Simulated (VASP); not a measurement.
Runs of VASP 6.6.1 on As. The structure is that of space group Pm-3m (No. 221), or close to it. The cells are those of the table. 

```tsv
task	cell	cutoff (eV)	gap on the mesh (eV)	pressure (GPa)
single point	a = 2.783 Å, 1 atom	520	none	-4.0
electric field gradients	a = 2.783 Å, 1 atom	520	none	-4.0
electric field gradients	a = 2.711 Å, 1 atom	520	none	(a)
relaxation of cell and atoms	relaxed from a = 2.490 Å, 1 atom	600	none	0.0
single point	a = 2.674 Å, 1 atom	520	none	6.0
```

Alike in all rows: level PBE; potentials or basis VASP PAW PBE potentials, release 64 (As); no spin polarisation; k mesh 13 × 13 × 13; smearing fermi-dirac 0.03 eV.

Task: Estimate the missing entries.

Result: (a) 1.9.

A k mesh can miss the band edges, and the runs leave out spin-orbit coupling on As.

A gap of «none» marks levels without a gap at the run's occupations.

Timing: 5 timed runs behind this took 6.7 to 30 s of wall time each (median 9.8 s), on one MPI rank of AMD EPYC 7R43 (Zen 3) or Intel Xeon Platinum 8488C (Sapphire Rapids). The hosts were shared, so the times are rough.
